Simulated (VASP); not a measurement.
# Ag in VASP: notebook, part 2 of 2

VASP 6.6.1.

## (4) Single point, PBEsol (strain +0.025 along x and y, +0.025 along z)

Contents of INCAR:

```
ALGO     = Normal         # electronic algorithm
EDIFF    = 1E-6           # SCF threshold, eV
ENCUT    = 520            # plane-wave cutoff, eV
GGA      = PS             # functional
ISIF     = 2              # what is computed and relaxed
ISMEAR   = 0              # smearing method
LASPH    = T              # aspherical terms in the spheres
LCHARG   = F              # write CHGCAR
LREAL    = F              # projectors in reciprocal space
LWAVE    = F              # write WAVECAR
NBANDS   = 12             # bands
NELM     = 80             # most SCF steps
PREC     = Accurate       # precision mode
SIGMA    = 0.15           # smearing width, eV
```

Contents of KPOINTS:

```
k-points
0
Gamma
  20 20 20
```

Contents of POSCAR:

```
Ag
1.0
   -1.6970453500      1.6970453500      1.6970453500
    1.6970453500     -1.6970453500      1.6970453500
    1.6970453500      1.6970453500     -1.6970453500
Ag
1
Direct
    0.0000000000      0.0000000000      0.0000000000
```

The run is started by

```
$ cat potpaw_PBE.64/Ag/POTCAR > POTCAR
$ mpirun -np 1 vasp_std > vasp.out
```

Run time: 18 s. Hardware: 1 thread of Intel Xeon 6975P-C (Granite Rapids), shared host; peak memory 0.18 GiB.

It converged, with:

* Free energy: -3.1537 eV
* Pressure: -11.4 GPa
* Band gap on the k mesh: zero (an odd number of electrons rules out a gap without spin polarisation)

Levels at points of the mesh, in eV from the Fermi level:
| k point | band 2 | band 3 | band 4 | band 5 | band 6 | band 7 | band 8 | band 9 |
| --- | --- | --- | --- | --- | --- | --- | --- | --- |
| (0.00, 0.00, 0.00) | -4.42 | -4.42 | -4.42 | -3.35 | -3.35 | 17.40 | 17.40 | 17.40 |
| (0.50, 0.00, 0.00) | -5.04 | -3.40 | -3.26 | -2.55 | 0.19 | 3.39 | 12.77 | 13.23 |
| (0.50, 0.50, 0.50) | -5.54 | -2.75 | -2.75 | -2.75 | 6.46 | 6.46 | 6.46 | 10.94 |

Caveat: the cell differs from its parent crystal (strain +0.025 along x and y, +0.025 along z); the cell stands under tension; the PAW data sets were made with another functional, which shifts forces and pressure a little.

## (5) Single point, PBEsol (strain +0.000 along x and y, +0.050 along z)

Contents of INCAR:

```
PREC     = Accurate       # precision mode
ENCUT    = 520            # plane-wave cutoff, eV
EDIFF    = 1E-6           # SCF threshold, eV
ISMEAR   = 0              # smearing method
SIGMA    = 0.15           # smearing width, eV
LREAL    = F              # projectors in reciprocal space
LASPH    = T              # aspherical terms in the spheres
NELM     = 100            # most SCF steps
ALGO     = Fast           # electronic algorithm
ISIF     = 2              # what is computed and relaxed
LWAVE    = F              # write WAVECAR
LCHARG   = F              # write CHGCAR
GGA      = PS             # functional
NBANDS   = 12             # bands
```

Contents of KPOINTS:

```
Automatic mesh
0
Gamma
  20 20 20
```

Contents of POSCAR:

```
Ag
1.0
   -1.6556540000      1.6556540000      1.7384367000
    1.6556540000     -1.6556540000      1.7384367000
    1.6556540000      1.6556540000     -1.7384367000
Ag
1
Direct
    0.0000000000      0.0000000000      0.0000000000
```

Potentials or basis: VASP PAW PBE potentials, release 64 (Ag).

The run is started by

```
$ cat potpaw_PBE.64/Ag/POTCAR > POTCAR
$ mpirun -np 1 vasp_std > vasp.out
```

OUTCAR:

```text
PREC = Accurate
   ENCUT = 520
   EDIFF = 1E-6
   ISMEAR = 0
   LREAL = F
   LASPH = T
   NELM = 100
   ISIF = 2
   GGA = PS

 ion  position               nearest neighbor table
   1  0.000  0.000  0.000-

  LATTYP: Found a body centered tetragonal cell.
 ALAT       =     3.3113080000
 C/A-ratio  =     1.0500000000

  Lattice vectors:

 A1 = (  -1.6556540000,   1.6556540000,   1.7384367000)
 A2 = (   1.6556540000,  -1.6556540000,   1.7384367000)
 A3 = (   1.6556540000,   1.6556540000,  -1.7384367000)

Analysis of symmetry for initial positions (statically):
=====================================================================
 Subroutine PRICEL returns:
 Original cell was already a primitive cell.

 Routine SETGRP: Setting up the symmetry group for a
 body centered tetragonal supercell.

 Subroutine GETGRP returns: Found 16 space group operations
 (whereof 16 operations were pure point group operations)
 out of a pool of 16 trial point group operations.

The static configuration has the point symmetry D_4h.

Analysis of symmetry for dynamics (positions and initial velocities):
=====================================================================
[... 163 lines left out ...]
 Fermi energy:         6.7922900297

 k-point     1 :       0.0000    0.0000    0.0000
  band No.  band energies     occupation
      1      -0.2575      2.00000
      2       2.2300      2.00000
      3       2.2300      2.00000
      4       2.4106      2.00000
      5       3.2932      2.00000
      6       3.4887      2.00000
      7      23.8064      0.00000
      8      24.5241      0.00000
      9      24.5241      0.00000
     10      28.2170      0.00000
     11      29.3964      0.00000
     12      29.4024      0.00000
[... 331 lines left out ...]
 k-point    24 :      -0.3500    0.0500   -0.0000
  band No.  band energies     occupation
      1       1.2240      2.00000
      2       1.8757      2.00000
      3       3.1499      2.00000
      4       3.3017      2.00000
      5       3.5386      2.00000
      6       4.0904      2.00000
      7      14.8386      0.00000
      8      20.7791      0.00000
      9      21.8859      0.00000
     10      25.5873      0.00000
     11      26.8570      0.00000
     12      28.6683      0.00000

 [... further k-points ...]
[... 5 lines left out ...]
  --------------------------------------------------------------------------------------
  -------------------------------------------------------------------------------------
  Total       -1.2377144     -1.2377144     -1.1753112      0.0000000      0.0000000      0.0000000
  in kB     -104.0334461   -104.0334461    -98.7882757      0.0000000      0.0000000      0.0000000
  external PRESSURE =    -102.2850560 kB  Pullay stress =       0.0000000 kB

 VOLUME and BASIS-vectors are now :
 -----------------------------------------------------------------------------
  energy-cutoff  :      520.00
  volume of cell :       19.06
      direct lattice vectors                 reciprocal lattice vectors
    -1.655654000  1.655654000  1.738436700     0.000000000  0.301995465  0.287614729
     1.655654000 -1.655654000  1.738436700     0.301995465  0.000000000  0.287614729
     1.655654000  1.655654000 -1.738436700     0.301995465  0.301995465  0.000000000

 POSITION                                       TOTAL-FORCE (eV/Angst)
 -----------------------------------------------------------------------------------
      0.00000      0.00000      0.00000        -0.000000      0.000000      0.000000
 -----------------------------------------------------------------------------------
    total drift:                                0.000000      0.000000     -0.000000

  FREE ENERGIE OF THE ION-ELECTRON SYSTEM (eV)
  ---------------------------------------------------
  free  energy   TOTEN  =        -3.1876278662 eV

  energy  without entropy=       -3.1832634067  energy(sigma->0) =       -3.18544564
```

OSZICAR:

```text
N       E                     dE             d eps       ncg     rms          rms(c)
DAV:   1     0.507446975508E+02    0.50745E+02   -0.54136E+03 15488   0.817E+02
DAV:   2    -0.268159889928E+01   -0.53426E+02   -0.50542E+02 17912   0.188E+02
DAV:   3    -0.348936902587E+01   -0.80777E+00   -0.80728E+00 17836   0.246E+01
DAV:   4    -0.349187282554E+01   -0.25038E-02   -0.25037E-02 17372   0.143E+00
DAV:   5    -0.349189411738E+01   -0.21292E-04   -0.21292E-04 17752   0.119E-01    0.426E+00
RMM:   6    -0.319556499786E+01    0.29633E+00   -0.51487E-01 15416   0.637E+00    0.264E+00
RMM:   7    -0.319049308387E+01    0.50719E-02   -0.74049E-03 17184   0.965E-01    0.160E+00
RMM:   8    -0.318763462326E+01    0.28585E-02   -0.49366E-04 17643   0.231E-01    0.157E-01
RMM:   9    -0.318762766686E+01    0.69564E-05   -0.67584E-05 18249   0.698E-02    0.433E-02
RMM:  10    -0.318762736720E+01    0.29965E-06   -0.12909E-05 18138   0.292E-02    0.102E-02
RMM:  11    -0.318762786622E+01   -0.49901E-06   -0.34325E-06 15081   0.120E-02
   1 F= -.31876279E+01 E0= -.31854456E+01  d E =-.436446E-02
```

Run time: 42 s. Hardware: 1 thread of Intel Xeon 6975P-C (Granite Rapids), shared host; peak memory 0.25 GiB.

Results:

```yaml
Free_energy: -3.1876 eV
Pressure: -10.2 GPa
Band_gap_on_the_k_mesh: zero (an odd number of electrons rules out a gap without spin polarisation)
```

Caveat: the cell differs from its parent crystal (strain +0.000 along x and y, +0.050 along z); the cell stands under tension; the PAW data sets were made with another functional, which shifts forces and pressure a little.

## (6) Single point, PBEsol (strain +0.050 along x and y, +0.025 along z)

Contents of INCAR:

```
SYSTEM = Ag
PREC = Accurate ; ENCUT = 520
EDIFF = 1E-7 ; ISMEAR = 0
SIGMA = 0.15 ; LREAL = .False.
LASPH = .True. ; NELM = 60
ALGO = Fast ; ISIF = 2
LWAVE = .False. ; LCHARG = .True.
GGA = PS ; LELF = .True.
LVHAR = .True. ; NBANDS = 12
```

Contents of KPOINTS:

```
regular mesh
0
Gamma
  20 20 20
  0 0 0
```

Contents of POSCAR:

```
Ag
1.0
   -1.7384367000      1.7384367000      1.6970453500
    1.7384367000     -1.7384367000      1.6970453500
    1.7384367000      1.7384367000     -1.6970453500
Ag
1
Direct
    0.0000000000      0.0000000000      0.0000000000
```

Potentials or basis: VASP PAW PBE potentials, release 64 (Ag).

The run is started by

```
$ cat potpaw_PBE.64/Ag/POTCAR > POTCAR
$ mpirun -np 1 vasp_std > vasp.out
```

Wall time 52 s (1 thread of Intel Xeon 6975P-C (Granite Rapids), shared host); peak memory 0.26 GiB.

The run converged. Its results:

```
Free energy            : -3.0805 eV
Pressure               : -13.1 GPa
Band gap on the k mesh : zero (an odd number of electrons rules out a gap without spin polarisation)
```

Stress tensor (GPa, compression positive):
```
-12.95   0.00   0.00
  0.00 -12.95   0.00
  0.00   0.00 -13.28
```

Levels at points of the mesh, in eV from the Fermi level:
```tsv
k point	band 4	band 5	band 6	band 7	band 8	band 9
(0.00, 0.00, 0.00)	-4.26	-3.34	-3.25	17.05	17.05	17.44
(0.50, 0.00, 0.00)	-3.19	-2.57	0.34	3.23	12.42	12.66
(0.50, 0.50, 0.00)	-3.24	-2.58	0.22	3.01	12.82	13.15
(0.50, 0.50, 0.50)	-2.75	-2.73	6.12	6.12	6.75	10.26
```

Caveat: the cell differs from its parent crystal (strain +0.050 along x and y, +0.025 along z); the cell stands under tension; the PAW data sets were made with another functional, which shifts forces and pressure a little.

## (7) Summary

| cell | gap on the mesh (eV) | pressure (GPa) |
| --- | --- | --- |
| a = 2.724 Å, angles 109.5°, 1 atom | none | 10.3 |
| a = 2.796 Å, angles 109.5°, 1 atom | none | -0.6 |
| a = 2.939 Å, angles 109.5°, 1 atom | none | -11.4 |
| a = 2.916 Å, angles 110.8, 110.8, 106.8°, 1 atom | none | -10.2 |
| a = 2.987 Å, angles 108.8, 108.8, 110.8°, 1 atom | none | -13.1 |

Alike in all rows: task single point; level PBEsol; potentials or basis VASP PAW PBE potentials, release 64 (Ag); no spin polarisation; k mesh 20 × 20 × 20; cutoff (eV) 520; smearing gaussian 0.15 eV.

Caveats: the PAW data sets were made with another functional, which shifts forces and pressure a little; the cell stands under tension (at least some runs); the cell stands under pressure (at least some runs).

Total energies depend on the potentials used, so only differences within one code and one set of settings carry meaning.
